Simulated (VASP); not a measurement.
# FrGdS2 (R-3m) in VASP: single point with PBEsol

Aim: the single point of FrGdS2 with PBEsol.

Everything below comes from runs of VASP 6.6.1. Logs are shortened: lines on timing, memory, paths and dates and some standing lists are left out, and cuts for length are marked.

## (1) The cell of the first run

It takes space group R-3m (No. 166, trigonal). The conventional cell has a = 4.096 Å, b = 4.096 Å, c = 24.214 Å, α = 90.00°, β = 90.00°, γ = 120.00°. Within 4.7 Å of Fr (site symmetry -3m) lie 6 S at 3.50 Å and 6 Fr at 4.10 Å and 6 Gd at 4.68 Å. Gd (site symmetry -3m) has 6 S at 2.78 Å within 3.7 Å. S (site symmetry 3m) has 3 Gd at 2.78 Å and 3 Fr at 3.50 Å and 3 S at 3.75 Å within 3.8 Å.

## (2) Single point, PBEsol, collinear spin, ferromagnetic start

INCAR reads:

```
ALGO = Normal
EDIFF = 1E-6
ENCUT = 520
GGA = PS
ISIF = 2
ISMEAR = 0
ISPIN = 2
LASPH = True
LCHARG = False
LMAXMIX = 6
LORBIT = 11
LREAL = False
LWAVE = False
MAGMOM = 0 7.58 0 0
NBANDS = 32
NELM = 150
PREC = Accurate
SIGMA = 0.05
```

KPOINTS reads:

```
k-points
0
Gamma
  6 6 6
```

POSCAR reads:

```
FrGdS2
1.0
    2.0479810509      1.1824024111      8.0711862523
   -2.0479810509      1.1824024111      8.0711862523
    0.0000000000     -2.3648048221      8.0711862523
Fr Gd S
1 1 2
Direct
    0.0000000000      0.0000000000      0.0000000000
    0.5000000000      0.5000000000      0.5000000000
    0.2266728045      0.2266728045      0.2266728045
    0.7733271955      0.7733271955      0.7733271955
```

Potentials or basis: VASP PAW PBE potentials, release 64 (Fr_sv, Gd, S).

On the command line:

```bash
$ cat potpaw_PBE.64/Fr_sv/POTCAR potpaw_PBE.64/Gd/POTCAR potpaw_PBE.64/S/POTCAR > POTCAR
$ mpirun -np 1 vasp_std > vasp.out
```

OUTCAR:

```text
EDIFF = 1E-6
   ENCUT = 520
   GGA = PS
   ISIF = 2
   ISMEAR = 0
   ISPIN = 2
   LASPH = True
   LORBIT = 11
   LREAL = False
   NELM = 150
   PREC = Accurate

 ion  position               nearest neighbor table
   1  0.000  0.000  0.000-
   2  0.500  0.500  0.500-   3 2.78   3 2.78   4 2.78   4 2.78   3 2.78   4 2.78
   3  0.227  0.227  0.227-   2 2.78   2 2.78   2 2.78
   4  0.773  0.773  0.773-   2 2.78   2 2.78   2 2.78

  LATTYP: Found a trigonal (rhomboedric) cell.
 ALAT       =     8.4104904355
 COS(alpha) =     0.8814124160

  Lattice vectors:

 A1 = (   2.0479810509,   1.1824024111,   8.0711862523)
 A2 = (  -2.0479810509,   1.1824024111,   8.0711862523)
 A3 = (   0.0000000000,  -2.3648048221,   8.0711862523)

Analysis of symmetry for initial positions (statically):
=====================================================================
 Subroutine PRICEL returns:
 Original cell was already a primitive cell.

 Routine SETGRP: Setting up the symmetry group for a
 trigonal (rhombohedral) supercell.

 Subroutine GETGRP returns: Found 12 space group operations
 (whereof 12 operations were pure point group operations)
 out of a pool of 12 trial point group operations.

The static configuration has the point symmetry D_3d.

Analysis of symmetry for dynamics (positions and initial velocities):
=====================================================================
 Subroutine PRICEL returns:
 Original cell was already a primitive cell.

 Routine SETGRP: Setting up the symmetry group for a
 trigonal (rhombohedral) supercell.

 Subroutine GETGRP returns: Found 12 space group operations
 (whereof 12 operations were pure point group operations)
 out of a pool of 12 trial point group operations.

The dynamic configuration has the point symmetry D_3d.

Analysis of structural, dynamic, and magnetic symmetry:
=====================================================================
 Subroutine PRICEL returns:
 Original cell was already a primitive cell.

 Routine SETGRP: Setting up the symmetry group for a
 trigonal (rhombohedral) supercell.

 Subroutine GETGRP returns: Found 12 space group operations
 (whereof 12 operations were pure point group operations)
 out of a pool of 12 trial point group operations.

The overall configuration has the point symmetry D_3d.

 Subroutine INISYM returns: Found 12 space group operations
 (whereof 12 operations are pure point group operations),
 and found     1 'primitive' translations

----------------------------------------------------------------------------------------

                                     Primitive cell

  volume of cell :     117.2681

  direct lattice vectors                    reciprocal lattice vectors
     2.047981051  1.182402411  8.071186252     0.244142884  0.140955960  0.041299175
    -2.047981051  1.182402411  8.071186252    -0.244142884  0.140955960  0.041299175
     0.000000000 -2.364804822  8.071186252     0.000000000 -0.281911920  0.041299175

  length of vectors
     8.410490436  8.410490436  8.410490436     0.284920958  0.284920958  0.284920958

  position of ions in fractional coordinates (direct lattice)
     0.000000000  0.000000000  0.000000000
     0.500000000  0.500000000  0.500000000
     0.226672804  0.226672804  0.226672804
     0.773327196  0.773327196  0.773327196

  ion indices of the primitive-cell ions
   primitive index   ion index
                 1           1
                 2           2
                 3           3
                 4           4

----------------------------------------------------------------------------------------

 KPOINTS: k-points

Automatic generation of k-mesh.
 Grid dimensions read from file:
 generate k-points for:    6    6    6

 Generating k-lattice:

  Cartesian coordinates                     Fractional coordinates (reciprocal lattice)
     0.040690481  0.023492660  0.006883196     0.166666667  0.000000000  0.000000000
    -0.040690481  0.023492660  0.006883196     0.000000000  0.166666667  0.000000000
     0.000000000 -0.046985320  0.006883196     0.000000000  0.000000000  0.166666667

  Length of vectors
     0.047486826  0.047486826  0.047486826

  Shift w.r.t. Gamma in fractional coordinates (k-lattice)
     0.000000000  0.000000000  0.000000000

 Subroutine IBZKPT returns following result:
 ===========================================

 Found     32 irreducible k-points:

 Following reciprocal coordinates:
            Coordinates               Weight
  0.000000  0.000000  0.000000      1.000000
  0.166667  0.000000 -0.000000      6.000000
  0.333333 -0.000000 -0.000000      6.000000
  0.500000 -0.000000 -0.000000      3.000000
  0.166667  0.166667 -0.000000      6.000000
  0.333333  0.166667 -0.000000     12.000000
[... 16 lines left out ...]
  0.500000  0.500000  0.166667      6.000000
 -0.333333  0.500000  0.166667     12.000000
 [... further k-points ...]
   k-points           NKPTS =     32   k-points in BZ     NKDIM =     32   number of bands    NBANDS=     32
   number of dos      NEDOS =    301   number of ions     NIONS =      4
   total plane-waves  NPLWV = 262144
   dimension x,y,z NGX =    64 NGY =   64 NGZ =   64
   dimension x,y,z NGXF=   128 NGYF=  128 NGZF=  128
   ions per type =               1   1   2
   NGX,Y,Z   is equivalent  to a cutoff of  12.65, 12.65, 12.65 a.u.
   NGXF,Y,Z  is equivalent  to a cutoff of  25.30, 25.30, 25.30 a.u.
 SYSTEM =  unknown system
   PREC   = accura    normal or accurate (medium, high low for compatibility)
   ISTART =      0    job   : 0-new  1-cont  2-samecut
   ICHARG =      2    charge: 1-file 2-atom 10-const
   ISPIN  =      2    spin polarized calculation?
   LNONCOLLINEAR =      F non collinear calculations
   LSORBIT =      F    spin-orbit coupling
   LASPH  =      T    aspherical Exc in radial PAW
   ENCUT  =  520.0 eV  38.22 Ry    6.18 a.u.  15.64 15.64 15.64*2*pi/ulx,y,z
   NELM   =    150;   NELMIN=  2; NELMDL= -5     # of ELM steps
   EDIFF  = 0.1E-05   stopping-criterion for ELM
   LREAL  =      F    real-space projection
   EDIFFG = 0.1E-04   stopping-criterion for IOM
   NSW    =      0    number of steps for IOM
   IBRION =     -1    ionic relax: 0-MD 1-quasi-New 2-CG
   NFREE  =      0    steps in history (QN), initial steepest desc. (CG)
   ISIF   =      2    stress and relaxation
   ISYM   =      2    0-nonsym 1-usesym 2-fastsym
   POTIM  = 0.5000    time-step for ionic-motion
   TEBEG  =    0.0;   TEEND  =   0.0 temperature during run
   PSTRESS=    0.0 pullay stress
   NELECT =      39.0000    total number of electrons
   NUPDOWN=      -1.0000    fix difference up-down
   EMIN   =  10.00;   EMAX   =-10.00  energy-range for DOS
   EFERMI =   0.00;   METHOD = LEGACY
   ISMEAR =     0;   SIGMA  =   0.05  broadening in eV -4-tet -1-fermi 0-gaus
   EFERMI_NEDOS =   21; number of points for ismear=-14 and -15
   IALGO  =     38    algorithm
   IMIX   =      4    mixing-type and parameters
     AMIX     =   0.40;   BMIX     =  1.00
     AMIX_MAG =   1.60;   BMIX_MAG =  1.00
  volume/ion in A,a.u.               =      29.32       197.84
  Fermi-wavevector in a.u.,A,eV,Ry     =   1.134235  2.143394 17.503749  1.286489
  Thomas-Fermi vector in A             =   2.270939
   LORBIT       =     11    0 simple, 1 ext, 2 COOP (PROOUT), +10 PAW based schemes
   GGA     = PS    functional components
   LHFCALC =     F    Hartree Fock is set to
   AEXX    =    0.0000 exact exchange contribution
   IVDW    =     0    specifies the selected vdW correction
   LEPSILON=     F    determine dielectric tensor
   LRPA    =     F    only Hartree local field effects (RPA)
 spin polarized calculation
 Gauss-broadening in eV      SIGMA  =   0.05
  energy-cutoff  :      520.00
  volume of cell :      117.27
 maximum number of plane-waves:      3182
 NGX is ok and might be reduce to    64
   NGX = 31   NGY = 31   NGZ = 31

 number of electron      38.9999996 magnetization       6.9999797

 Free energy of the ion-electron system (eV)
  ---------------------------------------------------
  ext. energy  EPLUGINS =         0.00000000
  ---------------------------------------------------
  free energy    TOTEN  =       -28.96227800 eV

  energy without entropy =      -28.96227800  energy(sigma->0) =      -28.96227800

 E-fermi :   2.8151     XC(G=0):  -9.4613

 val. band max:        2.5068182812   @ k =   0.0000   0.0000   0.0000
 cond. band min:       4.2244973425   @ k =   0.5000   0.5000  -0.0000
 fundamental gap:      1.7176790613
 Fermi energy:         2.8151304431

 spin component 1

 k-point     1 :       0.0000    0.0000    0.0000
  band No.  band energies     occupation
      1     -41.3016      1.00000
      2     -20.6632      1.00000
      3     -18.7842      1.00000
      4     -18.6051      1.00000
      5     -18.6051      1.00000
      6      -8.9237      1.00000
[... 805 lines left out ...]
     30       8.8439      0.00000
     31       9.2750      0.00000

 [... further k-points ...]

 spin component 2

 k-point     1 :       0.0000    0.0000    0.0000
  band No.  band energies     occupation
      1     -38.2091      1.00000
      2     -20.6626      1.00000
      3     -16.6646      1.00000
      4     -16.4144      1.00000
      5     -16.4144      1.00000
      6      -8.8808      1.00000
[... 805 lines left out ...]
     30       9.1498      0.00000
     31       9.5969      0.00000

 [... further k-points ...]

 [bands above 31 left out]

------------------------ aborting loop because EDIFF is reached ----------------------------------------

  FORCE on cell =-STRESS in cart. coord.  units (eV):
  Direction    XX          YY          ZZ          XY          YZ          ZX
  --------------------------------------------------------------------------------------
  -------------------------------------------------------------------------------------
  Total        0.1132499      0.1132499      0.1507637      0.0000000      0.0000000      0.0000000
  in kB        1.5472790      1.5472790      2.0598121      0.0000000      0.0000000      0.0000000
  external PRESSURE =       1.7181234 kB  Pullay stress =       0.0000000 kB

 VOLUME and BASIS-vectors are now :
 -----------------------------------------------------------------------------
  energy-cutoff  :      520.00
  volume of cell :      117.27
      direct lattice vectors                 reciprocal lattice vectors
     2.047981051  1.182402411  8.071186252     0.244142884  0.140955960  0.041299175
    -2.047981051  1.182402411  8.071186252    -0.244142884  0.140955960  0.041299175
     0.000000000 -2.364804822  8.071186252     0.000000000 -0.281911920  0.041299175

 POSITION                                       TOTAL-FORCE (eV/Angst)
 -----------------------------------------------------------------------------------
      0.00000      0.00000      0.00000         0.000000     -0.000000     -0.000000
      0.00000      0.00000     12.10678        -0.000000      0.000000      0.000000
      0.00000      0.00000      5.48856         0.000000      0.000000      0.005952
      0.00000      0.00000     18.72500         0.000000     -0.000000     -0.005952
 -----------------------------------------------------------------------------------
    total drift:                                0.000000      0.000000     -0.000000

  FREE ENERGIE OF THE ION-ELECTRON SYSTEM (eV)
  ---------------------------------------------------
  free  energy   TOTEN  =       -28.9622779987 eV

  energy  without entropy=      -28.9622779987  energy(sigma->0) =      -28.96227800

 total charge

# of ion       s       p       d       f       tot
--------------------------------------------------
    1        1.953   5.129   0.084   0.019   7.185
    2        2.027   5.620   0.460   7.023  15.129
    3        1.319   2.423   0.000   0.000   3.742
    4        1.319   2.423   0.000   0.000   3.742
--------------------------------------------------
tot          6.618  15.594   0.544   7.043  29.798

 magnetization (x)

# of ion       s       p       d       f       tot
--------------------------------------------------
    1        0.000  -0.000   0.001   0.000   0.001
    2       -0.004  -0.072   0.048   6.802   6.775
    3       -0.002  -0.007   0.000   0.000  -0.009
    4       -0.002  -0.007   0.000   0.000  -0.009
--------------------------------------------------
tot         -0.006  -0.087   0.049   6.802   6.758
```

Run time: 54 min. Hardware: 1 thread of Intel Xeon Platinum 8488C (Sapphire Rapids), shared host; peak memory 0.96 GiB.

Results:

* Free energy: -28.9623 eV
* Pressure: 0.2 GPa
* Largest force: 0.006 eV/Å
* Band gap on the k mesh: 1.72 eV (least direct gap 1.83 eV)
* Net moment: 7.00 μB per cell
* Site moments: Fr +0.00; Gd +6.78; S -0.01 μB
* Valence electrons inside the program's atomic spheres: Fr 7.18; Gd 15.13; S 3.74

Forces on the atoms (eV/Å):
```
Fr   0.000  0.000  0.000
Gd   0.000  0.000  0.000
S    0.000  0.000  0.006
S    0.000  0.000 -0.006
```

Caveat: the PAW data sets were made with another functional, which shifts forces and pressure a little; spin-orbit coupling is left out, which moves the levels of the heavy elements; a cell with one magnetic atom can't hold antiferromagnetic order, which such compounds often take; semilocal functionals describe open f shells poorly, which spoils levels, moments and volumes. A k mesh can miss the band edges.
